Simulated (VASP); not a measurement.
# InP (zinc blende type) in VASP: a series of runs, part 2 of 2

VASP 6.6.1. Earlier steps stand in the parts before.

## (3) Single point, r2SCAN

POSCAR reads:

```
InP
1.0
    0.0000000000      2.9800000000      2.9800000000
    2.9800000000      0.0000000000      2.9800000000
    2.9800000000      2.9800000000      0.0000000000
In P
1 1
Direct
    0.0000000000      0.0000000000      0.0000000000
    0.2500000000      0.2500000000      0.2500000000
```

INCAR.step1 reads:

```
ALGO = Normal ; EDIFF = 1E-4
ENCUT = 520 ; GGA = PE
ISMEAR = -1 ; LASPH = T
LCHARG = F ; LREAL = F
LWAVE = T ; NBANDS = 16
NELM = 80 ; PREC = Accurate
SIGMA = 0.02
```

INCAR.step2 reads:

```
ALGO = Normal ; EDIFF = 1E-7
ENCUT = 520 ; ISIF = 2
ISMEAR = -1 ; ISTART = 1
LASPH = T ; LCHARG = F
LMIXTAU = T ; LREAL = F
LWAVE = F ; METAGGA = R2SCAN
NBANDS = 16 ; NELM = 80
PREC = Accurate ; SIGMA = 0.02
```

KPOINTS reads:

```
k-points
0
Gamma
  6 6 6
```

Potentials or basis: VASP PAW PBE potentials, release 64 (In_d, P).

Command:

```
$ cat potpaw_PBE.64/In_d/POTCAR potpaw_PBE.64/P/POTCAR > POTCAR
$ cp INCAR.step1 INCAR
$ mpirun -np 1 vasp_std > vasp.out
$ cp INCAR.step2 INCAR
$ mpirun -np 1 vasp_std > vasp.out
```

OUTCAR:

```text
EDIFF = 1E-7
   ENCUT = 520
   ISIF = 2
   ISMEAR = -1
   ISTART = 1
   LASPH = T
   LREAL = F
   METAGGA = R2SCAN
   NELM = 80
   PREC = Accurate

 ion  position               nearest neighbor table
   1  0.000  0.000  0.000-   2 2.58   2 2.58   2 2.58   2 2.58
   2  0.250  0.250  0.250-   1 2.58   1 2.58   1 2.58   1 2.58

  LATTYP: Found a face centered cubic cell.
 ALAT       =     5.9600000000

  Lattice vectors:

 A1 = (   0.0000000000,   2.9800000000,   2.9800000000)
 A2 = (   2.9800000000,   0.0000000000,   2.9800000000)
 A3 = (   2.9800000000,   2.9800000000,   0.0000000000)

Analysis of symmetry for initial positions (statically):
=====================================================================
 Subroutine PRICEL returns:
 Original cell was already a primitive cell.

 Routine SETGRP: Setting up the symmetry group for a
 face centered cubic supercell.

 Subroutine GETGRP returns: Found 24 space group operations
 (whereof 24 operations were pure point group operations)
 out of a pool of 48 trial point group operations.

The static configuration has the point symmetry T_d .

[... 148 lines left out ...]
  energy without entropy =      -32.28018808  energy(sigma->0) =      -32.28018808

 E-fermi :   4.9672     XC(G=0):  -9.6461

 val. band max:        4.4795172819   @ k =   0.0000   0.0000   0.0000
 cond. band min:       5.3522460077   @ k =   0.0000   0.0000   0.0000
 fundamental gap:      0.8727287258
 Fermi energy:         4.9671928637

 k-point     1 :       0.0000    0.0000    0.0000
  band No.  band energies     occupation
      1     -10.0954      2.00000
      2     -10.0954      2.00000
      3     -10.0954      2.00000
      4      -9.9424      2.00000
      5      -9.9424      2.00000
      6      -7.1780      2.00000
[... 281 lines left out ...]
      3     -10.0049      2.00000
      4      -9.9684      2.00000
      5      -9.9224      2.00000
      6      -4.8688      2.00000
[... 8 lines left out ...]
     15      16.1641      0.00000
     16      16.8927      0.00000

------------------------ aborting loop because EDIFF is reached ----------------------------------------

  FORCE on cell =-STRESS in cart. coord.  units (eV):
  Direction    XX          YY          ZZ          XY          YZ          ZX
  --------------------------------------------------------------------------------------
  -------------------------------------------------------------------------------------
  Total       -0.6064043     -0.6064043     -0.6064043     -0.0000000     -0.0000000      0.0000000
  in kB      -18.3566757    -18.3566757    -18.3566757     -0.0000000     -0.0000000      0.0000000
  external PRESSURE =     -18.3566757 kB  Pullay stress =       0.0000000 kB

 VOLUME and BASIS-vectors are now :
 -----------------------------------------------------------------------------
  energy-cutoff  :      520.00
  volume of cell :       52.93
      direct lattice vectors                 reciprocal lattice vectors
     0.000000000  2.980000000  2.980000000    -0.167785235  0.167785235  0.167785235
     2.980000000  0.000000000  2.980000000     0.167785235 -0.167785235  0.167785235
     2.980000000  2.980000000  0.000000000     0.167785235  0.167785235 -0.167785235

 POSITION                                       TOTAL-FORCE (eV/Angst)
 -----------------------------------------------------------------------------------
      0.00000      0.00000      0.00000         0.000000      0.000000     -0.000000
      1.49000      1.49000      1.49000        -0.000000     -0.000000      0.000000
 -----------------------------------------------------------------------------------
    total drift:                               -0.000003     -0.000003     -0.000003

  FREE ENERGIE OF THE ION-ELECTRON SYSTEM (eV)
  ---------------------------------------------------
  free  energy   TOTEN  =       -32.2801880774 eV

  energy  without entropy=      -32.2801880774  energy(sigma->0) =      -32.28018808
```

It took 26 s on 1 thread of Intel Xeon 6975P-C (Granite Rapids), shared host; peak memory 0.18 GiB.

Results:

```
Free energy            : -32.2802 eV
Pressure               : -1.8 GPa
Band gap on the k mesh : 0.87 eV, direct
```

Caveat: the PAW data sets were made with another functional, which shifts forces and pressure a little; spin-orbit coupling is left out, which moves the levels of the heavy elements. r2SCAN opens gaps a little over a GGA but as a rule still falls short of measured ones.

## (4) Single point, r2SCAN

POSCAR is that of step 3.

INCAR.step1 reads:

```
SYSTEM = InP
  PREC = Accurate
  ENCUT = 520
  ISMEAR = -1
  SIGMA = 0.02
  LREAL = .False.
  LASPH = .True.
  NELM = 100
  NBANDS = 16
  GGA = PE
  ALGO = Normal
  EDIFF = 1E-4
  LWAVE = .True.
  LCHARG = .False.
```

INCAR.step2 reads:

```
SYSTEM = InP
  PREC = Accurate
  ENCUT = 520
  EDIFF = 1E-6
  ISMEAR = -1
  SIGMA = 0.02
  LREAL = .False.
  LASPH = .True.
  NELM = 100
  ALGO = Normal
  ISIF = 2
  LWAVE = .False.
  LCHARG = .True.
  METAGGA = R2SCAN
  LMIXTAU = .True.
  LELF = .True.
  LVHAR = .True.
  NBANDS = 16
  ISTART = 1
```

KPOINTS reads:

```
regular mesh
0
Gamma
  6 6 6
  0 0 0
```

Command:

```
$ cat potpaw_PBE.64/In_d/POTCAR potpaw_PBE.64/P/POTCAR > POTCAR
$ cp INCAR.step1 INCAR
$ mpirun -np 1 vasp_std > vasp.out
$ cp INCAR.step2 INCAR
$ mpirun -np 1 vasp_std > vasp.out
```

Wall time 20 s (1 thread of Intel Xeon 6975P-C (Granite Rapids), shared host); peak memory 0.18 GiB.

The run converged. Its results:

```yaml
Free_energy: -32.2802 eV
Pressure: -1.8 GPa
Band_gap_on_the_k_mesh: 0.87 eV, direct
```

Levels at points of the mesh, in eV from the valence-band top:
| k point | band 7 | band 8 | band 9 | band 10 | band 11 | band 12 |
| --- | --- | --- | --- | --- | --- | --- |
| (0.00, 0.00, 0.00) | 0.00 | 0.00 | 0.00 | 0.87 | 4.43 | 4.43 |
| (0.50, 0.00, 0.00) | -5.62 | -0.94 | -0.94 | 1.73 | 5.15 | 5.15 |
| (0.50, 0.50, 0.00) | -5.66 | -2.24 | -2.24 | 2.08 | 2.54 | 9.55 |

Caveat: the PAW data sets were made with another functional, which shifts forces and pressure a little; spin-orbit coupling is left out, which moves the levels of the heavy elements.

## (5) Single point, PBE

INCAR reads:

```
  PREC = Accurate
  ENCUT = 520
  EDIFF = 1E-6
  ISMEAR = -1
  SIGMA = 0.1
  LREAL = F
  LASPH = T
  NELM = 60
  ALGO = Normal
  ISIF = 2
  LWAVE = F
  LCHARG = T
  GGA = PE
  LELF = T
  LVHAR = T
  NBANDS = 16
```

KPOINTS reads:

```
regular mesh
0
Gamma
  8 8 8
```

POSCAR is that of step 4.

Command:

```
$ cat potpaw_PBE.64/In_d/POTCAR potpaw_PBE.64/P/POTCAR > POTCAR
$ mpirun -np 1 vasp_std > vasp.out
```

Run time: 9.5 s. Hardware: 1 thread of Intel Xeon 6975P-C (Granite Rapids), shared host; peak memory 0.18 GiB.

The run converged. Its results:

| Quantity | Value |
| --- | --- |
| Free energy | -8.4064 eV |
| Pressure | -0.1 GPa |
| Band gap on the k mesh | 0.44 eV, direct |

Levels at points of the mesh, in eV from the valence-band top:
| k point | band 7 | band 8 | band 9 | band 10 | band 11 | band 12 |
| --- | --- | --- | --- | --- | --- | --- |
| (0.00, 0.00, 0.00) | 0.00 | 0.00 | 0.00 | 0.44 | 4.09 | 4.09 |
| (0.50, 0.00, 0.00) | -5.47 | -0.90 | -0.90 | 1.38 | 4.80 | 4.80 |
| (0.50, 0.50, 0.00) | -5.54 | -2.16 | -2.16 | 1.85 | 2.26 | 8.91 |

Caveat: spin-orbit coupling is left out, which moves the levels of the heavy elements. Expect the measured gap to be larger: semilocal functionals such as PBE lack the derivative discontinuity.

## (6) Single point, PBE

INCAR reads:

```
PREC = Accurate
ENCUT = 520
EDIFF = 1E-6
ISMEAR = -1
SIGMA = 0.1
LREAL = False
LASPH = True
NELM = 80
ALGO = Normal
ISIF = 2
LWAVE = False
LCHARG = True
GGA = PE
LELF = True
LVHAR = True
NBANDS = 16
```

KPOINTS is that of step 5.

Edit POSCAR of step 5 so:

```diff
@@ -8,3 +8,3 @@
 Direct
-    0.0000000000      0.0000000000      0.0000000000
+   -0.0033557047      0.0033557047      0.0033557047
     0.2500000000      0.2500000000      0.2500000000
```

Potentials or basis: VASP PAW PBE potentials, release 64 (In_d, P).

Command:

```
$ cat potpaw_PBE.64/In_d/POTCAR potpaw_PBE.64/P/POTCAR > POTCAR
$ mpirun -np 1 vasp_std > vasp.out
```

Run time: 24 s. Hardware: 1 thread of Intel Xeon 6975P-C (Granite Rapids), shared host; peak memory 0.22 GiB.

The run converged. Its results:

- Free energy: -8.4050 eV
- Pressure: 0.0 GPa
- Largest force: 0.143 eV/Å
- Band gap on the k mesh: 0.40 eV, direct

Forces on the atoms (eV/Å):
```
In  -0.143  0.000  0.000
P    0.143  0.000  0.000
```

Stress tensor (GPa, compression positive):
```
-0.06  0.00  0.00
 0.00 -0.05  0.41
 0.00  0.41 -0.05
```

Levels at points of the mesh, in eV from the valence-band top:
```
           k point  band 7  band 8  band 9  band 10  band 11  band 12
(0.00, 0.00, 0.00)   -0.07   -0.04    0.00     0.40     4.03     4.05
(0.50, 0.00, 0.00)   -5.54   -0.97   -0.90     1.37     4.73     4.83
(0.00, 0.50, 0.00)   -5.47   -0.97   -0.90     1.32     4.70     4.80
(0.50, 0.50, 0.00)   -5.57   -2.19   -2.19     1.81     2.23     8.87
(0.00, 0.50, 0.50)   -5.57   -2.21   -2.17     1.81     2.23     8.87
```

Caveat: spin-orbit coupling is left out, which moves the levels of the heavy elements.

## (7) The runs side by side

| level | k mesh | smearing | gap on the mesh (eV) | pressure (GPa) |
| --- | --- | --- | --- | --- |
| PBE | 6 × 6 × 6 | fermi-dirac 0.02 eV | 0.44 | -0.1 |
| r2SCAN | 6 × 6 × 6 | fermi-dirac 0.02 eV | 0.87 | -1.8 |
| PBE | 8 × 8 × 8 | fermi-dirac 0.1 eV | 0.40 | 0.0 |

Alike in all rows: task single point; potentials or basis VASP PAW PBE potentials, release 64 (In_d, P); no spin polarisation; cell as given; cutoff (eV) 520.

On the cell as given the gap runs from 0.40 eV (PBE) to 0.87 eV (r2SCAN); the meshes differ, which moves gaps too. The pressure there spans -1.8 GPa (r2SCAN) to 0.0 GPa (PBE); a positive pressure means that this level wants a larger cell, a negative one a smaller.

Caveats: spin-orbit coupling is left out, which moves the levels of the heavy elements; the PAW data sets were made with another functional, which shifts forces and pressure a little (some runs).

Absolute energies hang on the potentials; compare differences alone.
